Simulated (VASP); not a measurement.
Here is a VASP 6.6.1 calculation.

The input POSCAR:

```
Co
1.0
    2.2690279976      0.0000000000      0.0000000000
    0.0000000000      2.2690279976      0.0000000000
    0.0000000000      0.0000000000      3.7846703153
Co
2
Direct
    0.0000000000      0.0000000000      0.0000000000
    0.5000000000      0.5000000000      0.5000000000
```

The input INCAR.step1:

```
SYSTEM = Co
  ALGO = Normal
  EDIFF = 1E-4
  ENCUT = 520
  GGA = PE
  ISMEAR = -1
  ISPIN = 2
  LASPH = .True.
  LCHARG = .False.
  LMAXMIX = 4
  LREAL = .False.
  LWAVE = .True.
  MAGMOM = 1.873 -1.873
  NBANDS = 20
  NELM = 150
  PREC = Accurate
  SIGMA = 0.05
```

The input INCAR.step2:

```
SYSTEM = Co
  ALGO = Normal
  EDIFF = 1E-6
  ENCUT = 520
  ISIF = 2
  ISMEAR = -1
  ISPIN = 2
  ISTART = 1
  LASPH = .True.
  LCHARG = .True.
  LELF = .True.
  LMAXMIX = 4
  LMIXTAU = .True.
  LORBIT = 11
  LREAL = .False.
  LVHAR = .True.
  LWAVE = .False.
  MAGMOM = 1.873 -1.873
  METAGGA = R2SCAN
  NBANDS = 20
  NELM = 150
  PREC = Accurate
  SIGMA = 0.05
```

KPOINTS

```
k-points
0
Gamma
  15 15 9
  0 0 0
```

Potentials or basis: VASP PAW PBE potentials, release 64 (Co).

The run is started by

```console
$ cat potpaw_PBE.64/Co/POTCAR > POTCAR
$ cp INCAR.step1 INCAR
$ mpirun -np 1 vasp_std > vasp.out
$ cp INCAR.step2 INCAR
$ mpirun -np 1 vasp_std > vasp.out
```

(1) Predict the pressure.

(2) Estimate the band gap on the k mesh.

## Answers

(1) 31.4 GPa.

(2) zero (filled and empty bands overlap).

Caveat: the stress differs along the axes, from 26 to 34 GPa; the antiferromagnetic order is the one typed at the start, and another may lie lower; the PAW data sets were made with another functional, which shifts forces and pressure a little.

Cost: the r2SCAN single point behind this (2 atoms in its input) took 29 min on one MPI rank of Intel Xeon 8259CL. The host was shared with other jobs, which can slow a run.
